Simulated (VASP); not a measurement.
# Pb in VASP: single point with PBE

Aim: the single point of Pb with PBE.

All numbers are computed with VASP 6.6.1; they aren't measurements. Logs are shortened: lines on timing, memory, paths and dates and some standing lists are left out, and cuts for length are marked.

## Step 1: The cell of the first run

The cell holds a slab with vacuum, 4 atoms: a = 3.493 Å, b = 3.493 Å, c = 29.589 Å, α = 90.00°, β = 90.00°, γ = 90.00°.

## Step 2: Single point, PBE

Contents of INCAR:

```
SYSTEM = Pb
PREC     = Accurate       ! precision mode
ENCUT    = 400            ! plane-wave cutoff, eV
EDIFF    = 1E-6           ! SCF threshold, eV
ISMEAR   = 0              ! smearing method
SIGMA    = 0.1            ! smearing width, eV
LREAL    = .FALSE.        ! projectors in reciprocal space
LASPH    = .TRUE.         ! aspherical terms in the spheres
NELM     = 120            ! most SCF steps
ALGO     = Normal         ! electronic algorithm
ISIF     = 2              ! what is computed and relaxed
LWAVE    = .FALSE.        ! write WAVECAR
LCHARG   = .FALSE.        ! write CHGCAR
LDIPOL   = .TRUE.       
IDIPOL   = 3            
DIPOL    = 0.5 0.5 0.468
GGA      = PE             ! functional
NBANDS   = 36             ! bands
GGA_COMPAT= .FALSE.      
NELMDL   = -8
```

Contents of KPOINTS:

```
Automatic mesh
0
G
  7 7 1
  0 0 0
```

Contents of POSCAR:

```
Pb
1.0
    3.4928246600      0.0000000000      0.0000000000
    0.0000000000      3.4928246600      0.0000000000
    0.0000000000      0.0000000000     29.5893998430
Pb
4
Direct
    0.5000000000      0.5000000000      0.3379588654
    0.0000000000      0.0000000000      0.4214279471
    0.5000000000      0.5000000000      0.5129011717
    0.0000000000      0.0000000000      0.6015113144
```

Potentials or basis: VASP PAW PBE potentials, release 64 (Pb_d).

Command:

```bash
$ cat potpaw_PBE.64/Pb_d/POTCAR > POTCAR
$ mpirun -np 1 vasp_std > vasp.out
```

OUTCAR:

```text
SYSTEM = Pb
   PREC = Accurate
   ENCUT = 400
   EDIFF = 1E-6
   ISMEAR = 0
   LREAL = .FALSE.
   LASPH = .TRUE.
   NELM = 120
   ISIF = 2
   GGA = PE
   NELMDL = -8

 ion  position               nearest neighbor table
   1  0.500  0.500  0.338-   2 3.49   2 3.49   2 3.49   2 3.49
   2  0.000  0.000  0.421-   1 3.49   1 3.49   1 3.49   1 3.49   3 3.66   3 3.66   3 3.66   3 3.66

   3  0.500  0.500  0.513-   4 3.60   4 3.60   4 3.60   4 3.60   2 3.66   2 3.66   2 3.66   2 3.66

   4  0.000  0.000  0.602-   3 3.60   3 3.60   3 3.60   3 3.60

  LATTYP: Found a simple tetragonal cell.
 ALAT       =     3.4928246600
 C/A-ratio  =     8.4714816011

  Lattice vectors:

 A1 = (   3.4928246600,   0.0000000000,   0.0000000000)
 A2 = (   0.0000000000,   3.4928246600,   0.0000000000)
 A3 = (   0.0000000000,   0.0000000000,  29.5893998430)

Analysis of symmetry for initial positions (statically):
=====================================================================
 Subroutine PRICEL returns:
 Original cell was already a primitive cell.

 Routine SETGRP: Setting up the symmetry group for a
 simple tetragonal supercell.

 Subroutine GETGRP returns: Found  8 space group operations
 (whereof  8 operations were pure point group operations)
 out of a pool of 16 trial point group operations.

The static configuration has the point symmetry C_4v.

Analysis of symmetry for dynamics (positions and initial velocities):
=====================================================================
 Subroutine PRICEL returns:
 Original cell was already a primitive cell.

 Routine SETGRP: Setting up the symmetry group for a
 simple tetragonal supercell.

 Subroutine GETGRP returns: Found  8 space group operations
 (whereof  8 operations were pure point group operations)
 out of a pool of 16 trial point group operations.

The dynamic configuration has the point symmetry C_4v.

 Subroutine INISYM returns: Found  8 space group operations
 (whereof  8 operations are pure point group operations),
 and found     1 'primitive' translations

----------------------------------------------------------------------------------------

                                     Primitive cell

  volume of cell :     360.9855

  direct lattice vectors                    reciprocal lattice vectors
[... 80 lines left out ...]
   IBRION =     -1    ionic relax: 0-MD 1-quasi-New 2-CG
   NFREE  =      0    steps in history (QN), initial steepest desc. (CG)
   ISIF   =      2    stress and relaxation
   ISYM   =      2    0-nonsym 1-usesym 2-fastsym
   POTIM  = 0.5000    time-step for ionic-motion
   TEBEG  =    0.0;   TEEND  =   0.0 temperature during run
   PSTRESS=    0.0 pullay stress
   NELECT =      56.0000    total number of electrons
   NUPDOWN=      -1.0000    fix difference up-down
   EMIN   =  10.00;   EMAX   =-10.00  energy-range for DOS
   EFERMI =   0.00;   METHOD = LEGACY
   ISMEAR =     0;   SIGMA  =   0.10  broadening in eV -4-tet -1-fermi 0-gaus
   EFERMI_NEDOS =   21; number of points for ismear=-14 and -15
   IALGO  =     38    algorithm
   IMIX   =      4    mixing-type and parameters
     AMIX     =   0.40;   BMIX     =  1.00
     AMIX_MAG =   1.60;   BMIX_MAG =  1.00
  volume/ion in A,a.u.               =      90.25       609.01
  Fermi-wavevector in a.u.,A,eV,Ry     =   0.879645  1.662289 10.527860  0.773776
  Thomas-Fermi vector in A             =   1.999897
   LORBIT       =      0    0 simple, 1 ext, 2 COOP (PROOUT), +10 PAW based schemes
   GGA     = PE    functional components
   LHFCALC =     F    Hartree Fock is set to
   AEXX    =    0.0000 exact exchange contribution
   IVDW    =     0    specifies the selected vdW correction
   LEPSILON=     F    determine dielectric tensor
   LRPA    =     F    only Hartree local field effects (RPA)
 non-spin polarized calculation
 Gauss-broadening in eV      SIGMA  =   0.10
  energy-cutoff  :      400.00
  volume of cell :      360.99
 maximum number of plane-waves:      6598
 NGX is ok and might be reduce to    24

 dipolmoment           0.000000      0.000000      0.000212 electrons x Angstroem

 number of electron      55.9999979 magnetization

 dipolmoment           0.000000      0.000000     -0.001745 electrons x Angstroem

 Free energy of the ion-electron system (eV)
  ---------------------------------------------------
  ext. energy  EPLUGINS =         0.00000000
  ---------------------------------------------------
  free energy    TOTEN  =       -13.83653483 eV

  energy without entropy =      -13.82447338  energy(sigma->0) =      -13.83050410

 E-fermi :   0.1828     XC(G=0):  -4.0629

 val. band max:        0.0792999634   @ k =   0.2857   0.2857   0.0000
 cond. band min:       0.2551274139   @ k =   0.4286   0.4286   0.0000
 fundamental gap:      0.1758274505
 Fermi energy:         0.1828180125

 k-point     1 :       0.0000    0.0000    0.0000
  band No.  band energies     occupation
      1     -17.2543      2.00000
      2     -17.2047      2.00000
      3     -17.1409      2.00000
      4     -17.1177      2.00000
      5     -17.0849      2.00000
      6     -17.0622      2.00000
[... 379 lines left out ...]
     35       1.7863      0.00000
     36       2.3573      0.00000

------------------------ aborting loop because EDIFF is reached ----------------------------------------

 vacuum level on the upper side and lower side of the slab       (xc-potential included)        -0.161        -0.130

  FORCE on cell =-STRESS in cart. coord.  units (eV):
  Direction    XX          YY          ZZ          XY          YZ          ZX
  --------------------------------------------------------------------------------------
  -------------------------------------------------------------------------------------
  Total       -1.2791379     -1.2791379     -0.8860272      0.0000000      0.0000000      0.0000000
  in kB       -5.6772528     -5.6772528     -3.9324927      0.0000000      0.0000000      0.0000000
  external PRESSURE =      -5.0956661 kB  Pullay stress =       0.0000000 kB

 VOLUME and BASIS-vectors are now :
 -----------------------------------------------------------------------------
  energy-cutoff  :      400.00
  volume of cell :      360.99
      direct lattice vectors                 reciprocal lattice vectors
     3.492824660  0.000000000  0.000000000     0.286301231  0.000000000  0.000000000
     0.000000000  3.492824660  0.000000000     0.000000000  0.286301231  0.000000000
     0.000000000  0.000000000 29.589399843     0.000000000  0.000000000  0.033795887

 POSITION                                       TOTAL-FORCE (eV/Angst)
 -----------------------------------------------------------------------------------
      1.74641      1.74641     10.00000         0.000000     -0.000000      0.041078
      0.00000      0.00000     12.46980         0.000000      0.000000     -0.106996
      1.74641      1.74641     15.17644         0.000000      0.000000      0.404219
      0.00000      0.00000     17.79836         0.000000      0.000000     -0.338301
 -----------------------------------------------------------------------------------
    total drift:                                0.000000      0.000000     -0.000410

  FREE ENERGIE OF THE ION-ELECTRON SYSTEM (eV)
  ---------------------------------------------------
  free  energy   TOTEN  =       -13.8365348276 eV

  energy  without entropy=      -13.8244733774  energy(sigma->0) =      -13.83050410

 vacuum level on the upper side and lower side of the slab         3.531         3.559
```

OSZICAR:

```text
N       E                     dE             d eps       ncg     rms          rms(c)
DAV:   1     0.566890785757E+03    0.56689E+03   -0.22685E+04   792   0.114E+03
DAV:   2     0.382514073141E+02   -0.52864E+03   -0.52312E+03   776   0.382E+02
DAV:   3    -0.117711990657E+02   -0.50023E+02   -0.49768E+02   860   0.164E+02
[... 18 lines left out ...]
DAV:  22    -0.138365067061E+02   -0.33067E-04   -0.21807E-06   572   0.306E-02    0.925E-04
DAV:  23    -0.138365241118E+02   -0.17406E-04   -0.71113E-07   544   0.588E-03    0.410E-04
DAV:  24    -0.138365306907E+02   -0.65789E-05   -0.24601E-07   516   0.556E-03    0.457E-04
DAV:  25    -0.138365340942E+02   -0.34035E-05   -0.16820E-07   512   0.335E-03    0.131E-04
DAV:  26    -0.138365348276E+02   -0.73337E-06   -0.25948E-08   516   0.182E-03
   1 F= -.13836535E+02 E0= -.13830504E+02  d E =-.120615E-01
```

stdout:

```text
POSCAR found type information on POSCAR Pb
 POSCAR found :  1 types and       4 ions
 scaLAPACK will be used
 LDA part: xc-table for (Slater+PW92), standard interpolation
 POSCAR, INCAR and KPOINTS ok, starting setup
 FFT: planning ... GRIDC
 FFT: planning ... GRID_SOFT
 FFT: planning ... GRID
 WAVECAR not read
 entering main loop
```

Wall time 2.7 min (1 thread of Intel Xeon 8481C, shared host); peak memory 0.33 GiB.

What came out:

```
Free energy            : -13.8365 eV
Largest force          : 0.404 eV/Å
Band gap on the k mesh : zero (bands 28 and 29 overlap by 3.49 eV)
```

Forces on the atoms (eV/Å):
```
Pb   0.000  0.000  0.041
Pb   0.000  0.000 -0.107
Pb   0.000  0.000  0.404
Pb   0.000  0.000 -0.338
```

Levels at points of the mesh, in eV from the Fermi level:
```csv
k point,band 26,band 27,band 28,band 29,band 30,band 31
"(0.00, 0.00, 0.00)",-0.97,1.34,2.53,2.53,2.96,3.35
```

Caveat: spin-orbit coupling is left out, which moves the levels of the heavy elements.

The gap in the log of VASP goes by the Fermi energy; the results here count the filled bands.